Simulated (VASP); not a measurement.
Wanted: the native input for a VASP 6.6.1 run.

| Property | Result |
| --- | --- |
| Task | single point |
| Functional | PBE |
| Potentials or basis | VASP PAW PBE potentials, release 64 (Lu, Al, N) |
| Cutoff | 600 eV |
| k mesh | 4 × 4 × 1 |
| Occupations | gaussian, width 0.15 eV |
| Spin | no spin polarisation |
| Dipole correction | no |
| Further INCAR settings | ALGO = Normal; EDIFF = 1e-06; NBANDS = 37 |

The structure of LuAl3N4 lies in POSCAR:

```
LuAl3N4
1.0
    3.2568050547      0.0000000029      0.0000000000
   -1.6284025299      2.8204759111      0.0000000000
    0.0000000000      0.0000000000     10.5236402270
Lu Al N
1 3 4
Direct
    0.0000000000      0.0000000000      1.0018085515
    0.6666666667      0.3333333333      0.2676221848
    0.6666666667      0.3333333333      0.7316068051
    0.0000000000      0.0000000000      0.4999666778
    0.6666666667      0.3333333333      0.0873897601
    0.6666666667      0.3333333333      0.5503738013
    0.0000000000      0.0000000000      0.3180118702
    0.0000000000      0.0000000000      0.7850213491
```

The cell was generated, and may not be a known phase.

One way to write it, as run:

INCAR

```
SYSTEM = LuAl3N4
PREC     = Accurate       ! precision mode
ENCUT    = 600            ! plane-wave cutoff, eV
EDIFF    = 1E-6           ! SCF threshold, eV
ISMEAR   = 0              ! smearing method
SIGMA    = 0.15           ! smearing width, eV
LREAL    = .FALSE.        ! projectors in reciprocal space
LASPH    = .TRUE.         ! aspherical terms in the spheres
NELM     = 120            ! most SCF steps
ALGO     = Normal         ! electronic algorithm
ISIF     = 2              ! what is computed and relaxed
LWAVE    = .FALSE.        ! write WAVECAR
LCHARG   = .TRUE.         ! write CHGCAR
GGA      = PE             ! functional
LELF     = .TRUE.         ! ELF
LVHAR    = .TRUE.       
NBANDS   = 37             ! bands
GGA_COMPAT= .FALSE.
```

KPOINTS

```
regular mesh
0
G
  4 4 1
  0 0 0
```

Potentials or basis: VASP PAW PBE potentials, release 64 (Lu, Al, N).

Command:

```bash
$ cat potpaw_PBE.64/Lu/POTCAR potpaw_PBE.64/Al/POTCAR potpaw_PBE.64/N/POTCAR > POTCAR
$ mpirun -np 1 vasp_std > vasp.out
```

It gave:

The pressure is 0.3 GPa, the largest force is 0.157 eV/Å and the band gap on the k mesh is 3.01 eV (least direct gap 3.24 eV).

Caveat: the k points lie up to 0.60 Å⁻¹ apart; spin-orbit coupling is left out, which moves the levels of the heavy elements.

Wall time 28 s on 1 thread of Intel Xeon 8481C (shared host), peak memory 0.25 GiB.
